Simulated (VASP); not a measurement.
Write the native input for VASP 6.6.1 that does the following.

```yaml
Task: single point
Functional: PBEsol
Potentials_or_basis: VASP PAW PBE potentials, release 64 (C, O)
Cutoff: 520 eV
k_mesh: 1 × 1 × 1, shifted
Occupations: fermi-dirac, width 0.05 eV
Spin: no spin polarisation
Dipole_correction: no
Further_INCAR_settings: LREAL = Auto; ALGO = Normal; EDIFF = 1e-06; NBANDS = 169; ISYM = -1
```

The structure of C64O (a cell with a defect) lies in POSCAR:

```
C64O
1.0
    7.1076060000      0.0000000000      0.0000000000
    0.0000000000      7.1076060000      0.0000000000
    0.0000000000      0.0000000000      7.1076060000
C O
64 1
Direct
    0.0028880000      0.0027060000      0.0003390000
    0.0038690000      0.0021770000      0.4988410000
    0.9979830000      0.5037690000      0.9944460000
    0.9935210000      0.5077520000      0.4962780000
    0.5021110000      0.9998610000      0.0019870000
    0.5137330000      0.9873780000      0.5040620000
    0.5007550000      0.4998880000      0.9993550000
    0.4985100000      0.4957450000      0.5000880000
    0.1261200000      0.1304670000      0.1277540000
    0.1300850000      0.1184790000      0.6328430000
    0.1222240000      0.6388030000      0.1126710000
    0.1273980000      0.6241070000      0.6225480000
    0.6269270000      0.1263060000      0.1255270000
    0.6318290000      0.1224590000      0.6283330000
    0.6241950000      0.6263690000      0.1242220000
    0.6259010000      0.6234730000      0.6234670000
    0.2509530000      0.2515990000      0.0011280000
    0.2836930000      0.2174920000      0.5336860000
    0.2509710000      0.7552960000      0.9949620000
    0.2512990000      0.7498210000      0.4995550000
    0.7496470000      0.2513910000      0.9975300000
    0.7515680000      0.2499610000      0.5003370000
    0.7509000000      0.7511560000      0.9990600000
    0.7518610000      0.7493930000      0.4983940000
    0.3729260000      0.3784330000      0.1241050000
    0.3873200000      0.3680930000      0.6400280000
    0.3764650000      0.8764890000      0.1256960000
    0.3796250000      0.8706730000      0.6272090000
    0.8676040000      0.3783920000      0.1169530000
    0.8771590000      0.3756010000      0.6227690000
    0.8758730000      0.8790150000      0.1240300000
    0.8784250000      0.8756220000      0.6236830000
    0.2538120000      0.0004160000      0.2546190000
    0.2538730000      0.9960590000      0.7542850000
    0.2402870000      0.5213480000      0.2310120000
    0.2523240000      0.4971640000      0.7501160000
    0.7518230000      0.0010370000      0.2498170000
    0.7549940000      0.9991620000      0.7510210000
    0.7469060000      0.5019110000      0.2477140000
    0.7512120000      0.4995370000      0.7481470000
    0.3954530000      0.1047940000      0.3860210000
    0.3785100000      0.1243560000      0.8793870000
    0.3716340000      0.6257700000      0.3725480000
    0.3763910000      0.6251900000      0.8745220000
    0.8761750000      0.1290970000      0.3739590000
    0.8780980000      0.1266950000      0.8751020000
    0.8720080000      0.6301630000      0.3724730000
    0.8752150000      0.6270760000      0.8713630000
    0.9861300000      0.2582260000      0.2388140000
    0.0036040000      0.2506410000      0.7491280000
    0.9991130000      0.7555590000      0.2466670000
    0.0026580000      0.7506160000      0.7478550000
    0.5022820000      0.2477760000      0.2533480000
    0.5092730000      0.2478770000      0.7585690000
    0.5005930000      0.7497200000      0.2497820000
    0.5023090000      0.7472000000      0.7503740000
    0.0925500000      0.4087560000      0.3426240000
    0.1259180000      0.3762910000      0.8747830000
    0.1267660000      0.8764160000      0.3750380000
    0.1278400000      0.8768230000      0.8744950000
    0.6251880000      0.3745910000      0.3753810000
    0.6286380000      0.3748320000      0.8766420000
    0.6313170000      0.8708860000      0.3753220000
    0.6271890000      0.8750900000      0.8754160000
    0.2352240000      0.3125860000      0.3905530000
```

One way to write it, as run:

INCAR

```
SYSTEM = C64O
PREC = Accurate
ENCUT = 520
EDIFF = 1E-6
ISMEAR = -1
SIGMA = 0.05
LREAL = Auto
LASPH = .True.
NELM = 120
ALGO = Normal
ISIF = 2
LWAVE = .False.
LCHARG = .False.
GGA = PS
NBANDS = 169
ISYM = -1
GGA_COMPAT = .False.
```

KPOINTS

```
explicit points
1
Reciprocal
  0.25000000   0.25000000   0.25000000 1
```

Potentials or basis: VASP PAW PBE potentials, release 64 (C, O).

Run with:

```sh
$ cat potpaw_PBE.64/C/POTCAR potpaw_PBE.64/O/POTCAR > POTCAR
$ mpirun -np 1 vasp_std > vasp.out
```

It gave:

```
Pressure               : 13.5 GPa
Largest force          : 0.243 eV/Å
Band gap on the k mesh : 5.13 eV
```

Caveat: the PAW data sets were made with another functional, which shifts forces and pressure a little.

It took 79 s on 1 thread of Intel(R) Xeon(R) 6975P-C (Granite Rapids), on a shared host, peak memory 0.38 GiB.
